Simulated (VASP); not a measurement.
A run of VASP 6.6.1 is set up as follows.

File INCAR:

```
SYSTEM = Fe
PREC = Accurate
ENCUT = 600
EDIFF = 1E-6
ISMEAR = -1
SIGMA = 0.1
LREAL = .FALSE.
LASPH = .TRUE.
NELM = 120
ALGO = Normal
ISIF = 2
LWAVE = .FALSE.
LCHARG = .FALSE.
NBANDS = 23
GGA_COMPAT = .FALSE.
```

KPOINTS

```
Automatic mesh
0
G
  11 11 11
  0 0 0
```

The input POSCAR:

```
Fe
1.0
    0.0000000000      2.3780883197      2.3780883197
    2.3780883197      0.0000000000      2.3780883197
    2.3780883197      2.3780883197      0.0000000000
Fe
2
Direct
    0.1250000000      0.1250000000      0.1250000000
    0.8750000000      0.8750000000      0.8750000000
```

Potentials or basis: VASP PAW LDA potentials, release 64 (Fe_sv).

Command:

```console
$ cat potpaw_LDA.64/Fe_sv/POTCAR > POTCAR
$ mpirun -np 1 vasp_std > vasp.out
```

**Question.** Estimate the pressure.

**Answer.** -2.6 GPa.

**Question.** Estimate the band gap on the k mesh.

**Answer.** Zero (band 16 reaches 9.41 eV, above the bottom of band 17 at 8.67 eV).

Caveat: the run has no spin polarisation. Spin polarisation is off, so any magnetic state and its effect on volume and gap are missing.

The LDA single point behind this (2 atoms in its input) took 17 s on one MPI rank of Intel Xeon 6975P-C (Granite Rapids). The host was shared, so the time is rough.
